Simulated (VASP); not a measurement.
# TiCo (Pm-3m) in VASP: a series of runs

Runs on TiCo. Level: PBE. Tasks: single point.

Everything below comes from runs of VASP 6.6.1. Logs are shortened: lines on timing, memory, paths and dates and some standing lists are left out, and cuts for length are marked.

## 1. The cell of the first run

Symmetry: Pm-3m, No. 221, cubic system. The conventional cell has a = 2.883 Å, b = 2.883 Å, c = 2.883 Å, α = 90.00°, β = 90.00°, γ = 90.00°. Ti (site symmetry m-3m) has 8 Co at 2.50 Å and 6 Ti at 2.88 Å within 3.3 Å. Within 3.3 Å of Co (site symmetry m-3m) lie 8 Ti at 2.50 Å and 6 Co at 2.88 Å.

## 2. Single point, PBE, collinear spin, ferrimagnetic start (11.98 Å³/atom)

INCAR

```
ALGO = Normal
EDIFF = 1E-6
ENCUT = 520
GGA = PE
ISIF = 2
ISMEAR = -1
ISPIN = 2
LASPH = T
LCHARG = F
LMAXMIX = 4
LORBIT = 11
LREAL = F
LWAVE = F
MAGMOM = -1 2
NBANDS = 22
NELM = 150
PREC = Accurate
SIGMA = 0.03
```

KPOINTS

```
k-points
0
Gamma
  13 13 13
```

POSCAR

```
TiCo
1.0
    2.8830584621      0.0000000000      0.0000000000
    0.0000000000      2.8830584621      0.0000000000
    0.0000000000      0.0000000000      2.8830584621
Ti Co
1 1
Direct
    0.0000000000      0.0000000000      0.0000000000
    0.5000000000      0.5000000000      0.5000000000
```

Potentials or basis: VASP PAW PBE potentials, release 64 (Ti_sv, Co).

The run is started by

```sh
> cat potpaw_PBE.64/Ti_sv/POTCAR potpaw_PBE.64/Co/POTCAR > POTCAR
> mpirun -np 1 vasp_std > vasp.out
```

OUTCAR:

```text
EDIFF = 1E-6
   ENCUT = 520
   GGA = PE
   ISIF = 2
   ISMEAR = -1
   ISPIN = 2
   LASPH = T
   LORBIT = 11
   LREAL = F
   NELM = 150
   PREC = Accurate

 ion  position               nearest neighbor table
   1  0.000  0.000  0.000-   2 2.50   2 2.50   2 2.50   2 2.50   2 2.50   2 2.50   2 2.50   2 2.50

   2  0.500  0.500  0.500-   1 2.50   1 2.50   1 2.50   1 2.50   1 2.50   1 2.50   1 2.50   1 2.50

  LATTYP: Found a simple cubic cell.
 ALAT       =     2.8830584621

  Lattice vectors:

 A1 = (   2.8830584621,   0.0000000000,   0.0000000000)
 A2 = (   0.0000000000,   2.8830584621,   0.0000000000)
 A3 = (   0.0000000000,   0.0000000000,   2.8830584621)

Analysis of symmetry for initial positions (statically):
=====================================================================
 Subroutine PRICEL returns:
 Original cell was already a primitive cell.

 Routine SETGRP: Setting up the symmetry group for a
 simple cubic supercell.

 Subroutine GETGRP returns: Found 48 space group operations
 (whereof 48 operations were pure point group operations)
 out of a pool of 48 trial point group operations.

The static configuration has the point symmetry O_h .

Analysis of symmetry for dynamics (positions and initial velocities):
=====================================================================
 Subroutine PRICEL returns:
 Original cell was already a primitive cell.

 Routine SETGRP: Setting up the symmetry group for a
 simple cubic supercell.

 Subroutine GETGRP returns: Found 48 space group operations
 (whereof 48 operations were pure point group operations)
 out of a pool of 48 trial point group operations.

The dynamic configuration has the point symmetry O_h .

Analysis of structural, dynamic, and magnetic symmetry:
=====================================================================
 Subroutine PRICEL returns:
 Original cell was already a primitive cell.

 Routine SETGRP: Setting up the symmetry group for a
 simple cubic supercell.

 Subroutine GETGRP returns: Found 48 space group operations
 (whereof 48 operations were pure point group operations)
 out of a pool of 48 trial point group operations.

The overall configuration has the point symmetry O_h .

 Subroutine INISYM returns: Found 48 space group operations
 (whereof 48 operations are pure point group operations),
 and found     1 'primitive' translations

----------------------------------------------------------------------------------------

                                     Primitive cell

  volume of cell :      23.9641

  direct lattice vectors                    reciprocal lattice vectors
     2.883058462  0.000000000  0.000000000     0.346853875  0.000000000  0.000000000
     0.000000000  2.883058462  0.000000000     0.000000000  0.346853875  0.000000000
     0.000000000  0.000000000  2.883058462     0.000000000  0.000000000  0.346853875

  length of vectors
     2.883058462  2.883058462  2.883058462     0.346853875  0.346853875  0.346853875

  position of ions in fractional coordinates (direct lattice)
     0.000000000  0.000000000  0.000000000
     0.500000000  0.500000000  0.500000000

  ion indices of the primitive-cell ions
   primitive index   ion index
                 1           1
                 2           2

----------------------------------------------------------------------------------------

 KPOINTS: k-points

Automatic generation of k-mesh.
 Grid dimensions read from file:
 generate k-points for:   13   13   13

 Generating k-lattice:

  Cartesian coordinates                     Fractional coordinates (reciprocal lattice)
     0.026681067  0.000000000  0.000000000     0.076923077  0.000000000  0.000000000
     0.000000000  0.026681067  0.000000000     0.000000000  0.076923077  0.000000000
     0.000000000  0.000000000  0.026681067     0.000000000  0.000000000  0.076923077

  Length of vectors
     0.026681067  0.026681067  0.026681067

  Shift w.r.t. Gamma in fractional coordinates (k-lattice)
     0.000000000  0.000000000  0.000000000

 Subroutine IBZKPT returns following result:
 ===========================================

 Found     84 irreducible k-points:

 Following reciprocal coordinates:
            Coordinates               Weight
  0.000000  0.000000  0.000000      1.000000
  0.076923  0.000000  0.000000      6.000000
  0.153846  0.000000  0.000000      6.000000
  0.230769  0.000000  0.000000      6.000000
  0.307692  0.000000  0.000000      6.000000
  0.384615  0.000000  0.000000      6.000000
[... 16 lines left out ...]
  0.307692  0.307692  0.000000     12.000000
  0.384615  0.307692  0.000000     24.000000
 [... further k-points ...]
   k-points           NKPTS =     84   k-points in BZ     NKDIM =     84   number of bands    NBANDS=     22
   number of dos      NEDOS =    301   number of ions     NIONS =      2
   total plane-waves  NPLWV =  13824
   dimension x,y,z NGX =    24 NGY =   24 NGZ =   24
   dimension x,y,z NGXF=    48 NGYF=   48 NGZF=   48
   ions per type =               1   1
   NGX,Y,Z   is equivalent  to a cutoff of  13.84, 13.84, 13.84 a.u.
   NGXF,Y,Z  is equivalent  to a cutoff of  27.68, 27.68, 27.68 a.u.
 SYSTEM =  unknown system
   PREC   = accura    normal or accurate (medium, high low for compatibility)
   ISTART =      0    job   : 0-new  1-cont  2-samecut
   ICHARG =      2    charge: 1-file 2-atom 10-const
   ISPIN  =      2    spin polarized calculation?
   LNONCOLLINEAR =      F non collinear calculations
   LSORBIT =      F    spin-orbit coupling
   LASPH  =      T    aspherical Exc in radial PAW
   ENCUT  =  520.0 eV  38.22 Ry    6.18 a.u.   5.36  5.36  5.36*2*pi/ulx,y,z
   NELM   =    150;   NELMIN=  2; NELMDL= -5     # of ELM steps
   EDIFF  = 0.1E-05   stopping-criterion for ELM
   LREAL  =      F    real-space projection
   EDIFFG = 0.1E-04   stopping-criterion for IOM
   NSW    =      0    number of steps for IOM
   IBRION =     -1    ionic relax: 0-MD 1-quasi-New 2-CG
   NFREE  =      0    steps in history (QN), initial steepest desc. (CG)
   ISIF   =      2    stress and relaxation
   ISYM   =      2    0-nonsym 1-usesym 2-fastsym
   POTIM  = 0.5000    time-step for ionic-motion
   TEBEG  =    0.0;   TEEND  =   0.0 temperature during run
   PSTRESS=    0.0 pullay stress
   NELECT =      21.0000    total number of electrons
   NUPDOWN=      -1.0000    fix difference up-down
   EMIN   =  10.00;   EMAX   =-10.00  energy-range for DOS
   EFERMI =   0.00;   METHOD = LEGACY
   ISMEAR =    -1;   SIGMA  =   0.03  broadening in eV -4-tet -1-fermi 0-gaus
   EFERMI_NEDOS =   21; number of points for ismear=-14 and -15
   IALGO  =     38    algorithm
   IMIX   =      4    mixing-type and parameters
     AMIX     =   0.40;   BMIX     =  1.00
     AMIX_MAG =   1.60;   BMIX_MAG =  1.00
  volume/ion in A,a.u.               =      11.98        80.86
  Fermi-wavevector in a.u.,A,eV,Ry     =   1.566611  2.960465 33.392367  2.454270
  Thomas-Fermi vector in A             =   2.668913
   LORBIT       =     11    0 simple, 1 ext, 2 COOP (PROOUT), +10 PAW based schemes
   GGA     = PE    functional components
   LHFCALC =     F    Hartree Fock is set to
   AEXX    =    0.0000 exact exchange contribution
   IVDW    =     0    specifies the selected vdW correction
   LEPSILON=     F    determine dielectric tensor
   LRPA    =     F    only Hartree local field effects (RPA)
 spin polarized calculation
  energy-cutoff  :      520.00
  volume of cell :       23.96
 maximum number of plane-waves:       660
 NGX is ok and might be reduce to    24

 number of electron      21.0000007 magnetization       0.7152434

 Free energy of the ion-electron system (eV)
  ---------------------------------------------------
  ext. energy  EPLUGINS =         0.00000000
  ---------------------------------------------------
  free energy    TOTEN  =       -15.52718882 eV

  energy without entropy =      -15.52085506  energy(sigma->0) =      -15.52402194

 E-fermi :  11.3632     XC(G=0): -13.1467

 val. band max:       11.3503599397   @ k =   0.3846   0.2308   0.2308
 cond. band min:      11.3657722616   @ k =   0.4615   0.4615   0.3846
 fundamental gap:      0.0154123219
 Fermi energy:        11.3632084822

 spin component 1

 k-point     1 :       0.0000    0.0000    0.0000
  band No.  band energies     occupation
      1     -45.6603      1.00000
      2     -21.7152      1.00000
      3     -21.7152      1.00000
      4     -21.7152      1.00000
      5       3.2326      1.00000
      6       6.7083      1.00000
[... 14 lines left out ...]
     21      33.0296      0.00000
     22      33.1250      0.00000

 k-point     2 :       0.0769    0.0000    0.0000
  band No.  band energies     occupation
      1     -45.6575      1.00000
      2     -21.7407      1.00000
      3     -21.7135      1.00000
      4     -21.7135      1.00000
      5       3.3623      1.00000
      6       6.7632      1.00000
[... 14 lines left out ...]
     21      32.8716      0.00000
     22      33.1989      0.00000

 k-point     3 :       0.1538    0.0000    0.0000
  band No.  band energies     occupation
      1     -45.6496      1.00000
      2     -21.8106      1.00000
      3     -21.7087      1.00000
      4     -21.7087      1.00000
      5       3.7416      1.00000
      6       6.9234      1.00000
[... 14 lines left out ...]
     21      32.3547      0.00000
     22      33.3233      0.00000
[... 476 lines left out ...]
 k-point    23 :       0.3077    0.3077    0.0000
  band No.  band energies     occupation
      1     -45.5955      1.00000
      2     -21.9790      1.00000
      3     -21.9600      1.00000
      4     -21.6690      1.00000
      5       6.1712      1.00000
      6       7.3633      1.00000
[... 14 lines left out ...]
     21      29.8765      0.00000
     22      33.8377      0.00000

 k-point    24 :       0.3846    0.3077    0.0000
  band No.  band energies     occupation
      1     -45.5864      1.00000
      2     -22.0481      1.00000
      3     -21.9571      1.00000
      4     -21.6615      1.00000
      5       6.4307      1.00000
      6       7.2820      1.00000
[... 14 lines left out ...]
     21      29.3573      0.00000
     22      32.6734      0.00000

 [... further k-points ...]

 spin component 2

 k-point     1 :       0.0000    0.0000    0.0000
  band No.  band energies     occupation
      1     -45.6197      1.00000
      2     -21.6746      1.00000
      3     -21.6746      1.00000
      4     -21.6746      1.00000
      5       3.2602      1.00000
      6       7.2079      1.00000
[... 14 lines left out ...]
     21      33.0786      0.00000
     22      33.0788      0.00000

 k-point     2 :       0.0769    0.0000    0.0000
  band No.  band energies     occupation
      1     -45.6168      1.00000
      2     -21.7002      1.00000
      3     -21.6729      1.00000
      4     -21.6729      1.00000
      5       3.3900      1.00000
      6       7.2699      1.00000
[... 14 lines left out ...]
     21      32.8242      0.00000
     22      33.1561      0.00000

 k-point     3 :       0.1538    0.0000    0.0000
  band No.  band energies     occupation
      1     -45.6089      1.00000
      2     -21.7706      1.00000
      3     -21.6681      1.00000
      4     -21.6681      1.00000
      5       3.7699      1.00000
      6       7.4529      1.00000
[... 14 lines left out ...]
     21      32.3052      0.00000
     22      33.2944      0.00000
[... 476 lines left out ...]
 k-point    23 :       0.3077    0.3077    0.0000
  band No.  band energies     occupation
      1     -45.5545      1.00000
      2     -21.9403      1.00000
      3     -21.9212      1.00000
      4     -21.6282      1.00000
      5       6.2909      1.00000
      6       7.7511      1.00000
[... 14 lines left out ...]
     21      29.8426      0.00000
     22      33.9634      0.00000

 k-point    24 :       0.3846    0.3077    0.0000
  band No.  band energies     occupation
      1     -45.5454      1.00000
      2     -22.0099      1.00000
      3     -21.9183      1.00000
      4     -21.6207      1.00000
      5       6.6328      1.00000
      6       7.5724      1.00000
[... 14 lines left out ...]
     21      29.3224      0.00000
     22      32.7596      0.00000

 [... further k-points ...]

------------------------ aborting loop because EDIFF is reached ----------------------------------------

  FORCE on cell =-STRESS in cart. coord.  units (eV):
  Direction    XX          YY          ZZ          XY          YZ          ZX
  --------------------------------------------------------------------------------------
  -------------------------------------------------------------------------------------
  Total        3.0667775      3.0667775      3.0667775      0.0000000     -0.0000000      0.0000000
  in kB      205.0371235    205.0371235    205.0371235      0.0000000     -0.0000000      0.0000000
  external PRESSURE =     205.0371235 kB  Pullay stress =       0.0000000 kB

 VOLUME and BASIS-vectors are now :
 -----------------------------------------------------------------------------
  energy-cutoff  :      520.00
  volume of cell :       23.96
      direct lattice vectors                 reciprocal lattice vectors
     2.883058462  0.000000000  0.000000000     0.346853875  0.000000000  0.000000000
     0.000000000  2.883058462  0.000000000     0.000000000  0.346853875  0.000000000
     0.000000000  0.000000000  2.883058462     0.000000000  0.000000000  0.346853875

 POSITION                                       TOTAL-FORCE (eV/Angst)
 -----------------------------------------------------------------------------------
      0.00000      0.00000      0.00000         0.000000      0.000000      0.000000
      1.44153      1.44153      1.44153         0.000000      0.000000      0.000000
 -----------------------------------------------------------------------------------
    total drift:                                0.000000      0.000000     -0.000000

  FREE ENERGIE OF THE ION-ELECTRON SYSTEM (eV)
  ---------------------------------------------------
  free  energy   TOTEN  =       -15.5271888185 eV

  energy  without entropy=      -15.5208550615  energy(sigma->0) =      -15.52402194

 total charge

# of ion       s       p       d       tot
------------------------------------------
    1        2.273   6.218   1.961  10.453
    2        0.568   0.525   7.388   8.481
--------------------------------------------------
tot          2.842   6.743   9.349  18.934

 magnetization (x)

# of ion       s       p       d       tot
------------------------------------------
    1       -0.001  -0.008   0.039   0.030
    2        0.026   0.000   0.676   0.702
--------------------------------------------------
tot          0.025  -0.008   0.715   0.733
```

Wall time 61 s (1 thread of Intel Xeon 8481C, shared host); peak memory 0.2 GiB.

Results:

| Quantity | Value |
| --- | --- |
| Free energy | -15.5272 eV |
| Pressure | 20.5 GPa |
| Net moment | 0.72 μB per cell |
| Site moments | Ti +0.03; Co +0.70 μB |
| Valence electrons inside the program's atomic spheres | Ti 10.45; Co 8.48 |

Caveat: the cell stands under pressure.

## 3. Single point, PBE, collinear spin, ferrimagnetic start (12.65 Å³/atom)

This run uses another cell than the first one, of 12.65 Å³/atom.

INCAR

```
SYSTEM = TiCo
ALGO = Normal ; EDIFF = 1E-6
ENCUT = 520 ; GGA = PE
ISIF = 2 ; ISMEAR = -1
ISPIN = 2 ; LASPH = .TRUE.
LCHARG = .TRUE. ; LELF = .TRUE.
LMAXMIX = 4 ; LORBIT = 11
LREAL = .FALSE. ; LVHAR = .TRUE.
LWAVE = .FALSE. ; MAGMOM = -1 2
NBANDS = 22 ; NELM = 150
PREC = Accurate ; SIGMA = 0.03
```

KPOINTS

```
k-points
0
G
  13 13 13
  0 0 0
```

POSCAR

```
TiCo
1.0
    2.9354891599      0.0000000000      0.0000000000
    0.0000000000      2.9354891599      0.0000000000
    0.0000000000      0.0000000000      2.9354891599
Ti Co
1 1
Direct
    0.0000000000      0.0000000000      0.0000000000
    0.5000000000      0.5000000000      0.5000000000
```

Potentials or basis: VASP PAW PBE potentials, release 64 (Ti_sv, Co).

The run is started by

```sh
> cat potpaw_PBE.64/Ti_sv/POTCAR potpaw_PBE.64/Co/POTCAR > POTCAR
> mpirun -np 1 vasp_std > vasp.out
```

Run time: 63 s. Hardware: 1 thread of Intel Xeon 8481C, shared host; peak memory 0.2 GiB.

It converged, with:

```yaml
Free_energy: -15.6472 eV
Pressure: 8.9 GPa
Net_moment: 0.85 μB per cell
Site_moments: Ti +0.00; Co +0.88 μB
Valence_electrons_inside_the_program's_atomic_spheres: Ti 10.36; Co 8.38
```

Levels at points of the mesh, in eV from the Fermi level:
Spin up:
```csv
k point,band 7,band 8,band 9,band 10,band 11,band 12,band 13,band 14,band 15,band 16
"(0.00, 0.00, 0.00)",-4.41,-1.93,-1.93,-1.93,0.53,0.53,2.85,2.85,2.85,9.31
```
Spin down:
| k point | band 6 | band 7 | band 8 | band 9 | band 10 | band 11 | band 12 | band 13 | band 14 | band 15 |
| --- | --- | --- | --- | --- | --- | --- | --- | --- | --- | --- |
| (0.00, 0.00, 0.00) | -3.79 | -3.79 | -1.42 | -1.42 | -1.42 | 1.08 | 1.08 | 2.96 | 2.96 | 2.96 |

Caveat: the cell stands under pressure.

## 4. Single point, PBE, collinear spin, ferrimagnetic start

This run uses another cell than the first one, of 13.31 Å³/atom.

INCAR

```
SYSTEM = TiCo
ALGO = Normal ; EDIFF = 1E-7
ENCUT = 520 ; GGA = PE
ISIF = 2 ; ISMEAR = -1
ISPIN = 2 ; LASPH = .True.
LCHARG = .False. ; LMAXMIX = 4
LORBIT = 11 ; LREAL = .False.
LWAVE = .False. ; MAGMOM = -1 2
NBANDS = 22 ; NELM = 150
PREC = Accurate ; SIGMA = 0.03
```

KPOINTS

```
k-points
0
Gamma
  13 13 13
  0 0 0
```

POSCAR

```
TiCo
1.0
    2.9861109900      0.0000000000      0.0000000000
    0.0000000000      2.9861109900      0.0000000000
    0.0000000000      0.0000000000      2.9861109900
Ti Co
1 1
Direct
    0.0000000000      0.0000000000      0.0000000000
    0.5000000000      0.5000000000      0.5000000000
```

The run is started by

```sh
> cat potpaw_PBE.64/Ti_sv/POTCAR potpaw_PBE.64/Co/POTCAR > POTCAR
> mpirun -np 1 vasp_std > vasp.out
```

Wall time 78 s (1 thread of Intel Xeon 8481C, shared host); peak memory 0.2 GiB.

Results (log left out):

| Property | Result |
| --- | --- |
| Free energy | -15.6799 eV |
| Pressure | -0.6 GPa |
| Net moment | 0.88 μB per cell |
| Site moments | Ti -0.03; Co +0.96 μB |
| Valence electrons inside the program's atomic spheres | Ti 10.29; Co 8.29 |

Levels at points of the mesh, in eV from the Fermi level:
Spin up:
| k point | band 9 | band 10 | band 11 | band 12 | band 13 | band 14 |
| --- | --- | --- | --- | --- | --- | --- |
| (0.00, 0.00, 0.00) | -1.88 | -1.88 | 0.47 | 0.47 | 2.67 | 2.67 |
Spin down:
```
           k point  band 8  band 9  band 10  band 11  band 12  band 13
(0.00, 0.00, 0.00)   -1.32   -1.32    -1.32     1.04     1.04     2.76
```

## 5. Overview

| cell | gap on the mesh (eV) | pressure (GPa) | moment (μB) |
| --- | --- | --- | --- |
| a = 2.883 Å, 2 atoms | none | 20.5 | 0.72 |
| a = 2.935 Å, 2 atoms | none | 8.9 | 0.85 |
| a = 2.986 Å, 2 atoms | none | -0.6 | 0.88 |

Alike in all rows: task single point; level PBE; potentials or basis VASP PAW PBE potentials, release 64 (Ti_sv, Co); spin collinear, ferrimagnetic start; k mesh 13 × 13 × 13; cutoff (eV) 520; smearing fermi-dirac 0.03 eV.

Caveats: the cell stands under pressure (at least some runs).

Total energies depend on the potentials used, so only differences within one code and one set of settings carry meaning.

The gap in the log of VASP goes by the Fermi energy; the results here count the filled bands.